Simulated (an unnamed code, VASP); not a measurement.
BaTe in VASP and in the unnamed code

POSCAR

```
BaTe
1.0
    0.0000000000      3.5323793482      3.5323793482
    3.5323793482      0.0000000000      3.5323793482
    3.5323793482      3.5323793482      0.0000000000
Ba Te
1 1
Direct
    0.0000000000      0.0000000000      0.0000000000
    0.5000000000      0.5000000000      0.5000000000
```

Contents of INCAR.step1:

```
SYSTEM = BaTe
ALGO = Normal ; EDIFF = 1E-4
ENCUT = 520 ; GGA = PE
ISMEAR = 0 ; LASPH = .TRUE.
LCHARG = .FALSE. ; LREAL = .FALSE.
LWAVE = .TRUE. ; NBANDS = 15
NELM = 60 ; PREC = Accurate
SIGMA = 0.01
```

INCAR.step2

```
SYSTEM = BaTe
ALGO = Normal ; EDIFF = 1E-6
ENCUT = 520 ; ISIF = 2
ISMEAR = 0 ; ISTART = 1
LASPH = .TRUE. ; LCHARG = .TRUE.
LELF = .TRUE. ; LMIXTAU = .TRUE.
LREAL = .FALSE. ; LVHAR = .TRUE.
LWAVE = .FALSE. ; METAGGA = R2SCAN
NBANDS = 15 ; NELM = 60
PREC = Accurate ; SIGMA = 0.01
```

Contents of KPOINTS:

```
k-points
0
G
  6 6 6
  0 0 0
```

Input for the unnamed code:

```yaml
crystal:
  lattice:
    - [0.0, 3.5323793482, 3.5323793482]
    - [3.5323793482, 0.0, 3.5323793482]
    - [3.5323793482, 3.5323793482, 0.0]
  atoms:
    - { symbol: Ba, position: [0.0, 0.0, 0.0] }
    - { symbol: Te, position: [0.5, 0.5, 0.5] }
kpoints:
  mp_grid: { grid: [6, 6, 6] }
  band_path:
    path:
      - [0.0, 0.0, 0.0]
      - [0.5, 0.0, 0.5]
      - [0.625, 0.25, 0.625]
      - [0.375, 0.375, 0.75]
      - [0.5, 0.5, 0.5]
      - [0.5, 0.25, 0.75]
      - [0.0, 0.5, 0.5]
    npoints: 1
hamiltonian:
  xc: r2scan
scf:
  occupations: { method: fixed }
  n_extra_bands: 4
output:
  forces: true
  stress: true
  eigenvalues: true
```

Alike in both runs: task single point; functional r2SCAN; k mesh 6 × 6 × 6; no spin polarisation.

|  | VASP | unnamed code |
| --- | --- | --- |
| version | VASP 6.6.1 | unnamed code |
| potentials or method | VASP PAW PBE potentials, release 64 (Ba_sv, Te) | plane waves, PAW |
| plane-wave cutoff (eV) | 520 | 500 |
| occupations | gaussian, width 0.01 eV | fixed |
| valence electrons in the cell | 16 | 26 |

|  | VASP | unnamed code | unnamed code less VASP |
| --- | --- | --- | --- |
| gap on the k mesh at the Fermi level (eV) | 1.93 | 2.00 | +0.072 |
| pressure (GPa) | 0.3 | 0.0 | -0.32 |

VASP's potentials were made for PBE, not for r2SCAN. VASP's potentials hold 16 valence electrons a cell and the unnamed code's 26, so a difference there can come from the potentials and not from the codes.

Neither program's run includes spin-orbit coupling.

Run times:

- unnamed code: 6 s of wall time on 2 threads (processor not recorded), started by `dft run input.yaml --threads 2 --pin off --max-ram 2211MiB --backend cpu --events-out ev --progress --plain --runs-dir out`.

Each time is that of a single run on a shared host, so it is rough. A time includes anything else that the run computed. The unnamed code was a development build. These times show the scale of the cost.
